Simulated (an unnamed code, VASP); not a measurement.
One calculation of Si2Br3, two programs

```
Si Br
1.0
     5.78248    0.00000    0.00000
     0.00000    5.78248    0.00000
     0.00000    0.00000    5.06717
Si Br
2 3
Direct
  0.00000 0.00000 0.50000
  0.50000 0.50000 0.50000
  0.00000 0.00000 0.00000
  0.00000 0.50000 0.00000
  0.50000 0.00000 0.00000
```

Alike in both runs: task relaxation of cell and atoms; functional PBE; k mesh 4 × 4 × 4; occupations gaussian, width 0.1 eV; no spin polarisation.

|  | VASP | unnamed code |
| --- | --- | --- |
| version | VASP 6.6.1 | unnamed code |
| potentials or method | VASP PAW PBE potentials, release 64 (Si, Br) | scalar-relativistic, plane waves, PAW |
| plane-wave cutoff (eV) | 600 | 420 |
| valence electrons in the cell | 29 | 29 |

```csv
,VASP,unnamed code,unnamed code less VASP
"gap on the k mesh at the Fermi level, each at its own relaxed structure (eV)",none,none,-
relaxed volume (Å³/atom),33.53,33.66,+0.130
relaxed length of the cell vector where the two differ most in proportion (Å),4.997,5.014,+0.0175
```

A gap of «none» marks a metal or a gap that the smearing closes.

Time and hardware:

- unnamed code: 27 s of wall time on 1 thread of an Intel Xeon at 2.5 GHz (Skylake/Cascade Lake), started by `dft run input.yaml --threads 1 --pin off --max-ram 2560MiB --backend cpu --events-out ev --progress --plain --runs-dir out`.

Each time is that of a single run on a shared host, so it is rough. The unnamed code's time covers its whole relaxation, of 3 steps. The unnamed code was a development build.
